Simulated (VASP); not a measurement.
Write the native input for VASP 6.6.1 that does the following.

| Item | Value |
| --- | --- |
| Task | relaxation of cell and atoms |
| Functional | PBE |
| Potentials or basis | VASP PAW PBE potentials, release 64 (Co, Ni, O) |
| Cutoff | 600 eV |
| k mesh | 14 × 14 × 10 |
| Occupations | gaussian, width 0.1 eV |
| Spin | no spin polarisation |
| Dipole correction | no |
| Further INCAR settings | ALGO = Normal; EDIFF = 1e-07; IBRION = 2; EDIFFG = -0.01; NSW = 80; ISIF = 3 |

The structure of CoNiO2 lies in POSCAR:

```
CoNiO2
1.0
    3.0143330000      0.0000000000      0.0000000000
    0.0000000000      3.0143330000      0.0000000000
    0.0000000000      0.0000000000      4.2222850000
Co Ni O
1 1 2
Direct
    0.5000000000      0.5000000000      0.5000000000
    0.0000000000      0.0000000000      0.0000000000
    0.5000000000      0.5000000000      0.0000000000
    0.0000000000      0.0000000000      0.5000000000
```

One way to write it, as run:

INCAR

```
SYSTEM = CoNiO2
ALGO = Normal ; EDIFF = 1E-7
EDIFFG = -0.01 ; ENCUT = 600
GGA = PE ; IBRION = 2
ISIF = 3 ; ISMEAR = 0
LASPH = .TRUE. ; LCHARG = .FALSE.
LREAL = .FALSE. ; LWAVE = .FALSE.
NELM = 80 ; NSW = 80
PREC = Accurate ; SIGMA = 0.1
```

KPOINTS

```
k-points
0
G
  14 14 10
  0 0 0
```

Potentials or basis: VASP PAW PBE potentials, release 64 (Co, Ni, O).

Command:

```sh
$ cat potpaw_PBE.64/Co/POTCAR potpaw_PBE.64/Ni/POTCAR potpaw_PBE.64/O/POTCAR > POTCAR
$ mpirun -np 1 vasp_std > vasp.out
```

Results of the run:

The relaxed volume is 8.81 Å³/atom, the relaxed cell is a = 2.921 Å, b = 2.921 Å, c = 4.133 Å, α = 90.00°, β = 90.00°, γ = 90.00° and the space group after relaxing (to 0.05 Å) is P4/mmm (No. 123). The energy gained by relaxing is 39.6 meV/atom. The ionic steps are 9. The pressure after relaxing is 0.0 GPa.

Caveat: an odd number of electrons without spin polarisation forces a metal; a magnetic or distorted state may lie lower; the run has no spin polarisation.

It took 36 min on 1 thread of AMD EPYC 7R13 (shared host), peak memory 0.32 GiB.
